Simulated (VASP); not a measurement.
A run of VASP 6.6.1:

Contents of INCAR:

```
SYSTEM = GaSi11N15
PREC = Accurate
ENCUT = 520
EDIFF = 1E-6
ISMEAR = -1
SIGMA = 0.01
LREAL = .False.
LASPH = .True.
NELM = 120
ALGO = Normal
ISIF = 2
LWAVE = .False.
LCHARG = .False.
GGA = PE
NBANDS = 85
GGA_COMPAT = .False.
```

Contents of KPOINTS:

```
regular mesh
0
Gamma
  1 1 1
  0 0 0
```

POSCAR

```
GaSi11N15
1.0
    7.6633883300      0.0000000000      0.0000000000
   -3.8316941700      6.6366889800      0.0000000000
    0.0000000000      0.0000000000      5.8522780000
Si N Ga
11 15 1
Direct
    0.2393846134      0.8357543975      0.3872531346
    0.3868884539      0.2262540861      0.1223494509
    0.8200141750      0.5789768078      0.1221074939
    0.1626680102      0.4113942974      0.3718890319
    0.5918128006      0.7576615410      0.3664200504
    0.7739985894      0.1653790020      0.1234432131
    0.2465800112      0.8422024924      0.8531734138
    0.8425623170      0.6160035542      0.6231065920
    0.1634974979      0.4131965515      0.8739475466
    0.5933313811      0.7578553124      0.8797162404
    0.7573818836      0.1425879686      0.6249474136
    0.3350449336      0.6721041190      0.3782240010
    0.6553434785      0.3169789945      0.1247140003
    0.9645889524      0.6669824386      0.3746395848
    0.2826826011      0.9633648675      0.1224434314
    0.6564683637      0.6762369027      0.1234478266
    0.3058722835      0.2969634416      0.3596731051
    0.0236093438      0.3594286258      0.1229683552
    0.7358982503      0.0196524201      0.3653433757
    0.3372121467      0.6741265130      0.8658782102
    0.9661786752      0.6677044854      0.8701235656
    0.5117550117      1.1062525338      0.6328101638
    0.6567241253      0.6800354836      0.6226185769
    0.3065795918      0.2984670528      0.8855442274
    0.0157468474      0.3360754145      0.6230495202
    0.7409753403      0.0192525219      0.8827263503
    0.4358500358      0.2947894659      0.6222564957
```

Potentials or basis: VASP PAW PBE potentials, release 64 (Si, N, Ga_d).

Run with:

```bash
$ cat potpaw_PBE.64/Si/POTCAR potpaw_PBE.64/N/POTCAR potpaw_PBE.64/Ga_d/POTCAR > POTCAR
$ mpirun -np 1 vasp_gam > vasp.out
```

Hardware: 1 thread of Intel(R) Xeon(R) Platinum 8375C CPU @ 2.90GHz (Ice Lake) (shared host).

Estimate the wall time of this run.

Run time: 44 s on 1 thread of Intel(R) Xeon(R) Platinum 8375C CPU @ 2.90GHz (Ice Lake), with other jobs on the host, peak memory 0.42 GiB. Counts: scf iterations 17, k points 1.
